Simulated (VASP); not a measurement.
# Pb (Fm-3m) in VASP: single point with LDA

Aim: the single point of Pb with LDA.

Everything below comes from runs of VASP 6.6.1. Logs are shortened: lines on timing, memory, paths and dates and some standing lists are left out, and cuts for length are marked.

## 1. The cell of the first run

It takes space group Fm-3m (No. 225, cubic). Conventional cell: a = 4.107 Å, b = 4.107 Å, c = 4.107 Å, α = 90.00°, β = 90.00°, γ = 90.00°. Within 3.8 Å of Pb (site symmetry m-3m) lie 12 Pb at 2.90 Å.

## 2. Single point, LDA (17.32 Å³/atom)

Contents of INCAR:

```
PREC = Accurate
ENCUT = 500
EDIFF = 1E-6
ISMEAR = -1
SIGMA = 0.05
LREAL = False
LASPH = True
NELM = 120
ALGO = Normal
ISIF = 2
LWAVE = False
LCHARG = False
NBANDS = 13
GGA_COMPAT = False
```

Contents of KPOINTS:

```
Automatic mesh
0
Gamma
  16 16 16
```

Contents of POSCAR:

```
Pb
1.0
    0.0000000000      2.0534532182      2.0534532182
    2.0534532182      0.0000000000      2.0534532182
    2.0534532182      2.0534532182      0.0000000000
Pb
1
Direct
    0.0000000000      0.0000000000      0.0000000000
```

Potentials or basis: VASP PAW LDA potentials, release 64 (Pb_d).

On the command line:

```sh
cat potpaw_LDA.64/Pb_d/POTCAR > POTCAR
mpirun -np 1 vasp_std > vasp.out
```

OUTCAR:

```text
PREC = Accurate
   ENCUT = 500
   EDIFF = 1E-6
   ISMEAR = -1
   LREAL = False
   LASPH = True
   NELM = 120
   ISIF = 2

 ion  position               nearest neighbor table
   1  0.000  0.000  0.000-

  LATTYP: Found a face centered cubic cell.
 ALAT       =     4.1069064364

  Lattice vectors:

 A1 = (   0.0000000000,   2.0534532182,   2.0534532182)
 A2 = (   2.0534532182,   0.0000000000,   2.0534532182)
 A3 = (   2.0534532182,   2.0534532182,   0.0000000000)

Analysis of symmetry for initial positions (statically):
=====================================================================
 Subroutine PRICEL returns:
 Original cell was already a primitive cell.

 Routine SETGRP: Setting up the symmetry group for a
 face centered cubic supercell.

 Subroutine GETGRP returns: Found 48 space group operations
 (whereof 48 operations were pure point group operations)
 out of a pool of 48 trial point group operations.

The static configuration has the point symmetry O_h .

Analysis of symmetry for dynamics (positions and initial velocities):
=====================================================================
 Subroutine PRICEL returns:
 Original cell was already a primitive cell.

 Routine SETGRP: Setting up the symmetry group for a
 face centered cubic supercell.

 Subroutine GETGRP returns: Found 48 space group operations
 (whereof 48 operations were pure point group operations)
 out of a pool of 48 trial point group operations.

The dynamic configuration has the point symmetry O_h .

 Subroutine INISYM returns: Found 48 space group operations
 (whereof 48 operations are pure point group operations),
 and found     1 'primitive' translations

----------------------------------------------------------------------------------------

                                     Primitive cell

  volume of cell :      17.3175

  direct lattice vectors                    reciprocal lattice vectors
     0.000000000  2.053453218  2.053453218    -0.243492277  0.243492277  0.243492277
     2.053453218  0.000000000  2.053453218     0.243492277 -0.243492277  0.243492277
     2.053453218  2.053453218  0.000000000     0.243492277  0.243492277 -0.243492277

  length of vectors
     2.904021391  2.904021391  2.904021391     0.421740995  0.421740995  0.421740995

  position of ions in fractional coordinates (direct lattice)
     0.000000000  0.000000000  0.000000000

  ion indices of the primitive-cell ions
   primitive index   ion index
                 1           1

----------------------------------------------------------------------------------------

 KPOINTS: Automatic mesh

Automatic generation of k-mesh.
 Grid dimensions read from file:
 generate k-points for:   16   16   16

 Generating k-lattice:

  Cartesian coordinates                     Fractional coordinates (reciprocal lattice)
    -0.015218267  0.015218267  0.015218267     0.062500000  0.000000000  0.000000000
     0.015218267 -0.015218267  0.015218267     0.000000000  0.062500000  0.000000000
     0.015218267  0.015218267 -0.015218267     0.000000000  0.000000000  0.062500000

  Length of vectors
     0.026358812  0.026358812  0.026358812

  Shift w.r.t. Gamma in fractional coordinates (k-lattice)
     0.000000000  0.000000000  0.000000000

 Subroutine IBZKPT returns following result:
 ===========================================

 Found    145 irreducible k-points:

 Following reciprocal coordinates:
            Coordinates               Weight
  0.000000  0.000000  0.000000      1.000000
  0.062500  0.000000  0.000000      8.000000
  0.125000  0.000000  0.000000      8.000000
  0.187500  0.000000  0.000000      8.000000
  0.250000  0.000000  0.000000      8.000000
  0.312500  0.000000  0.000000      8.000000
[... 16 lines left out ...]
 -0.125000  0.062500  0.000000     24.000000
 -0.062500  0.062500  0.000000     12.000000
 [... further k-points ...]
   k-points           NKPTS =    145   k-points in BZ     NKDIM =    145   number of bands    NBANDS=     13
   number of dos      NEDOS =    301   number of ions     NIONS =      1
   total plane-waves  NPLWV =  13824
   dimension x,y,z NGX =    24 NGY =   24 NGZ =   24
   dimension x,y,z NGXF=    48 NGYF=   48 NGZF=   48
   ions per type =               1
   NGX,Y,Z   is equivalent  to a cutoff of  13.74, 13.74, 13.74 a.u.
   NGXF,Y,Z  is equivalent  to a cutoff of  27.48, 27.48, 27.48 a.u.
 SYSTEM =  unknown system
   PREC   = accura    normal or accurate (medium, high low for compatibility)
   ISTART =      0    job   : 0-new  1-cont  2-samecut
   ICHARG =      2    charge: 1-file 2-atom 10-const
   ISPIN  =      1    spin polarized calculation?
   LNONCOLLINEAR =      F non collinear calculations
   LSORBIT =      F    spin-orbit coupling
   LASPH  =      T    aspherical Exc in radial PAW
   ENCUT  =  500.0 eV  36.75 Ry    6.06 a.u.   5.29  5.29  5.29*2*pi/ulx,y,z
   NELM   =    120;   NELMIN=  2; NELMDL= -5     # of ELM steps
   EDIFF  = 0.1E-05   stopping-criterion for ELM
   LREAL  =      F    real-space projection
   EDIFFG = 0.1E-04   stopping-criterion for IOM
   NSW    =      0    number of steps for IOM
   IBRION =     -1    ionic relax: 0-MD 1-quasi-New 2-CG
   NFREE  =      0    steps in history (QN), initial steepest desc. (CG)
   ISIF   =      2    stress and relaxation
   ISYM   =      2    0-nonsym 1-usesym 2-fastsym
   POTIM  = 0.5000    time-step for ionic-motion
   TEBEG  =    0.0;   TEEND  =   0.0 temperature during run
   PSTRESS=    0.0 pullay stress
   NELECT =      14.0000    total number of electrons
   NUPDOWN=      -1.0000    fix difference up-down
   EMIN   =  10.00;   EMAX   =-10.00  energy-range for DOS
   EFERMI =   0.00;   METHOD = LEGACY
   ISMEAR =    -1;   SIGMA  =   0.05  broadening in eV -4-tet -1-fermi 0-gaus
   EFERMI_NEDOS =   21; number of points for ismear=-14 and -15
   IALGO  =     38    algorithm
   IMIX   =      4    mixing-type and parameters
     AMIX     =   0.40;   BMIX     =  1.00
     AMIX_MAG =   1.60;   BMIX_MAG =  1.00
  volume/ion in A,a.u.               =      17.32       116.86
  Fermi-wavevector in a.u.,A,eV,Ry     =   1.525069  2.881962 31.644894  2.325834
  Thomas-Fermi vector in A             =   2.633289
   LORBIT       =      0    0 simple, 1 ext, 2 COOP (PROOUT), +10 PAW based schemes
   GGA     = CA    functional components
   LHFCALC =     F    Hartree Fock is set to
   AEXX    =    0.0000 exact exchange contribution
   IVDW    =     0    specifies the selected vdW correction
   LEPSILON=     F    determine dielectric tensor
   LRPA    =     F    only Hartree local field effects (RPA)
 non-spin polarized calculation
  energy-cutoff  :      500.00
  volume of cell :       17.32
 maximum number of plane-waves:       459
 NGX is ok and might be reduce to    24

 number of electron      14.0000002 magnetization

 Free energy of the ion-electron system (eV)
  ---------------------------------------------------
  ext. energy  EPLUGINS =         0.00000000
  ---------------------------------------------------
  free energy    TOTEN  =        -2.09031134 eV

  energy without entropy =       -2.08645761  energy(sigma->0) =       -2.08838447

 E-fermi :  15.9873     XC(G=0): -13.4296

 val. band max:       15.9615205331   @ k =  -0.2500   0.1250   0.0000
 cond. band min:      16.0155775793   @ k =  -0.3750   0.2500   0.0000
 fundamental gap:      0.0540570462
 Fermi energy:        15.9872701317

 k-point     1 :       0.0000    0.0000    0.0000
  band No.  band energies     occupation
      1      -2.8104      2.00000
      2      -2.8104      2.00000
      3      -2.8104      2.00000
      4      -2.1325      2.00000
      5      -2.1325      2.00000
      6      -1.6598      2.00000
      7      24.6618      0.00000
      8      27.1166      0.00000
      9      27.1166      0.00000
     10      27.1166      0.00000
     11      33.2113      0.00000
     12      33.4459      0.00000
     13      33.4459      0.00000

 k-point     2 :       0.0625    0.0000    0.0000
  band No.  band energies     occupation
      1      -2.8216      2.00000
      2      -2.7857      2.00000
      3      -2.7857      2.00000
      4      -2.1377      2.00000
      5      -2.1377      2.00000
      6      -1.5308      2.00000
      7      24.6036      0.00000
      8      26.0454      0.00000
      9      27.1098      0.00000
     10      27.1098      0.00000
     11      32.5162      0.00000
     12      33.1649      0.00000
     13      33.1649      0.00000

 k-point     3 :       0.1250    0.0000    0.0000
  band No.  band energies     occupation
      1      -2.8696      2.00000
      2      -2.7246      2.00000
      3      -2.7246      2.00000
      4      -2.1423      2.00000
      5      -2.1423      2.00000
      6      -1.1252      2.00000
      7      23.0716      0.00000
      8      25.3003      0.00000
      9      27.0453      0.00000
     10      27.0453      0.00000
     11      31.2982      0.00000
     12      32.4696      0.00000
     13      32.4696      0.00000
[... 305 lines left out ...]
 k-point    23 :      -0.1250    0.0625    0.0000
  band No.  band energies     occupation
      1      -2.8904      2.00000
      2      -2.6899      2.00000
      3      -2.6853      2.00000
      4      -2.2051      2.00000
      5      -2.0997      2.00000
      6      -0.7920      2.00000
      7      22.2766      0.00000
      8      24.2694      0.00000
      9      26.4581      0.00000
     10      28.1337      0.00000
     11      30.0625      0.00000
     12      31.9979      0.00000
     13      33.2940      0.00000

 k-point    24 :      -0.0625    0.0625    0.0000
  band No.  band energies     occupation
      1      -2.8431      2.00000
      2      -2.7544      2.00000
      3      -2.7406      2.00000
      4      -2.1742      2.00000
      5      -2.1203      2.00000
      6      -1.3053      2.00000
      7      24.3967      0.00000
      8      24.9095      0.00000
      9      26.4324      0.00000
     10      27.6682      0.00000
     11      31.3955      0.00000
     12      33.2229      0.00000
     13      33.3513      0.00000

 [... further k-points ...]

------------------------ aborting loop because EDIFF is reached ----------------------------------------

  FORCE on cell =-STRESS in cart. coord.  units (eV):
  Direction    XX          YY          ZZ          XY          YZ          ZX
  --------------------------------------------------------------------------------------
  -------------------------------------------------------------------------------------
  Total       10.5677176     10.5677176     10.5677176      0.0000000      0.0000000      0.0000000
  in kB      977.7038949    977.7038949    977.7038949      0.0000000      0.0000000      0.0000000
  external PRESSURE =     977.7038949 kB  Pullay stress =       0.0000000 kB

 VOLUME and BASIS-vectors are now :
 -----------------------------------------------------------------------------
  energy-cutoff  :      500.00
  volume of cell :       17.32
      direct lattice vectors                 reciprocal lattice vectors
     0.000000000  2.053453218  2.053453218    -0.243492277  0.243492277  0.243492277
     2.053453218  0.000000000  2.053453218     0.243492277 -0.243492277  0.243492277
     2.053453218  2.053453218  0.000000000     0.243492277  0.243492277 -0.243492277

 POSITION                                       TOTAL-FORCE (eV/Angst)
 -----------------------------------------------------------------------------------
      0.00000      0.00000      0.00000         0.000000      0.000000     -0.000000
 -----------------------------------------------------------------------------------
    total drift:                               -0.000000      0.000000     -0.000000

  FREE ENERGIE OF THE ION-ELECTRON SYSTEM (eV)
  ---------------------------------------------------
  free  energy   TOTEN  =        -2.0903113363 eV

  energy  without entropy=       -2.0864576100  energy(sigma->0) =       -2.08838447
```

It took 14 s on 1 thread of Intel Xeon (Emerald Rapids), shared host; peak memory 0.15 GiB.

Results:

```
Free energy            : -2.0903 eV
Pressure               : 97.8 GPa
Band gap on the k mesh : zero (bands 7 and 8 overlap by 11.78 eV)
```

Caveat: the cell stands under pressure; spin-orbit coupling is left out, which moves the levels of the heavy elements.

The gap in the log of VASP goes by the Fermi energy; the results here count the filled bands.